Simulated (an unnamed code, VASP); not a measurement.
## Two plane-wave programs on NbP

```xyz
8
Lattice="3.3203 0.0000 0.0000 0.0000 3.3203 0.0000 0.0000 0.0000 24.3965" Properties=species:S:1:pos:R:3 pbc="T T T"
Nb    1.6601    1.6601    7.5948
Nb    0.0000    1.6601   10.3091
Nb    0.0000    0.0000   13.1274
Nb    1.6601    0.0000   15.9726
P     0.0000    0.0000    8.4098
P     1.6601    0.0000   11.2465
P     1.6601    1.6601   14.0688
P     0.0000    1.6601   16.8570
```

Alike in both runs: functional PBEsol; k mesh 10 × 10 × 1; occupations gaussian, width 0.1 eV; no spin polarisation.

The unnamed code relaxed the structure, and its values are those at the end. VASP's run is a single point on that final structure, the one shown.

```csv
,VASP,unnamed code
version,VASP 6.6.1,unnamed code
potentials or method,"VASP PAW PBE potentials, release 64 (Nb_sv, P)","scalar-relativistic, plane waves, PAW"
plane-wave cutoff (eV),520,420
valence electrons in the cell,72,72
```

The unnamed code gave:

| Quantity | Value |
| --- | --- |
| gap on the k mesh at the Fermi level (eV) | none |
| rms of the force components (eV/Å) | 0.004 |
| work function, face that differs most (eV) | 4.17 |

Question: Which values does VASP return?

Answer: gap on the k mesh at the Fermi level (eV): none; rms of the force components (eV/Å): 0.005; work function, face that differs most (eV): 4.17.

VASP's potentials were made for PBE, not for PBEsol. A gap of «none» marks a metal or a gap that the smearing closes. The functional is the same, so the differences come from potentials, cutoffs and numerics.

How long it took:

|  | unnamed code | VASP |
| --- | --- | --- |
| wall time | 236 s | not given |
| run on | 1 thread | 1 core |
| processor | AMD EPYC 7R43 (Zen 3) | AMD EPYC 7R13 |
| launch command | `dft run input.yaml --threads 1 --pin off --max-ram 2560MiB --backend cpu --events-out ev --progress --plain --runs-dir out` | `mpirun -np 1 vasp_std > vasp.out` |

Each run was timed once on a host shared with other jobs, which can slow it. The unnamed code's time covers its whole relaxation, of 5 steps. The unnamed code was a development build. These times show the scale of the cost.
